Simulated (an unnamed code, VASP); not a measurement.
Two plane-wave programs on Be2H

File INCAR:

```
SYSTEM = Be2H
PREC = Accurate ; ENCUT = 600
EDIFF = 1E-7 ; ISMEAR = 0
SIGMA = 0.1 ; LREAL = .False.
LASPH = .True. ; NELM = 60
ALGO = Normal ; ISIF = 3
LWAVE = .False. ; LCHARG = .False.
GGA = PE ; IBRION = 2
NSW = 90 ; EDIFFG = -0.04
```

KPOINTS

```
regular mesh
0
Gamma
  4 4 6
  0 0 0
```

POSCAR

```
Be2H
1.0
    3.8404379700      0.0000000000      0.0000000000
    0.0000000000      3.8404379700      0.0000000000
    0.0000000000      0.0000000000      3.0974666800
Be H
4 2
Direct
    0.2500000000      0.7500000000      0.0000000000
    0.7500000000      0.2500000000      0.0000000000
    0.7500000000      0.7500000000      0.0000000000
    0.2500000000      0.2500000000      0.0000000000
    0.5000000000      0.0000000000      0.3949940100
    0.0000000000      0.5000000000      0.6050059900
```

Input for the unnamed code:

```yaml
crystal:
  lattice:
    - [3.84043797, 0.0, 0.0]
    - [0.0, 3.84043797, 0.0]
    - [0.0, 0.0, 3.09746668]
  atoms:
    - { symbol: Be, position: [0.25, 0.75, 0.0] }
    - { symbol: Be, position: [0.75, 0.25, 0.0] }
    - { symbol: Be, position: [0.75, 0.75, 0.0] }
    - { symbol: Be, position: [0.25, 0.25, 0.0] }
    - { symbol: H, position: [0.5, 0.0, 0.39499401] }
    - { symbol: H, position: [0.0, 0.5, 0.60500599] }
basis:
  ecutwfc: 420
kpoints:
  mp_grid: { grid: [4, 4, 6] }
hamiltonian:
  xc: pbe
scf:
  occupations: { method: gaussian, width: 0.1 }
  lower_state_search: "off"
output:
  forces: true
  stress: true
  eigenvalues: true
relax:
  adjacent_minimum: "off"
  f_tol: 0.04
  max_steps: 70
  cell: { stress_tol: 0.4 }
```

Alike in both runs: task relaxation of cell and atoms; functional PBE; k mesh 4 × 4 × 6; occupations gaussian, width 0.1 eV; no spin polarisation.

|  | VASP | unnamed code |
| --- | --- | --- |
| version | VASP 6.6.1 | unnamed code |
| potentials or method | VASP PAW PBE potentials, release 64 (Be, H) | scalar-relativistic, plane waves, PAW |
| plane-wave cutoff (eV) | 600 | 420 |
| valence electrons in the cell | 10 | 10 |

VASP gave:

| Quantity | Value |
| --- | --- |
| gap on the k mesh at the Fermi level, each at its own relaxed structure (eV) | none |
| relaxed volume (Å³/atom) | 8.70 |
| relaxed length of the cell vector where the two differ most in proportion (Å) | 3.139 |

Task: Which values does the unnamed code return?

Result: gap on the k mesh at the Fermi level, each at its own relaxed structure (eV): none; relaxed volume (Å³/atom): 9.74; relaxed length of the cell vector where the two differ most in proportion (Å): 3.635.

A gap of «none» marks a metal or a gap that the smearing closes. One of these differences is far larger than is usual between the two programs; its cause wasn't traced.

The k mesh is coarse, so the values compare programs but aren't converged.

Run times:

- unnamed code: 23 s of wall time on 1 thread of an Arm Neoverse N1, started by `dft run input.yaml --threads 1 --pin off --max-ram 2560MiB --backend cpu --events-out ev --progress --plain --runs-dir out`.

Each run was timed once on a host shared with other jobs, which can slow it. The unnamed code's time covers its whole relaxation, of 12 steps. The unnamed code was a development build. These times show the scale of the cost.
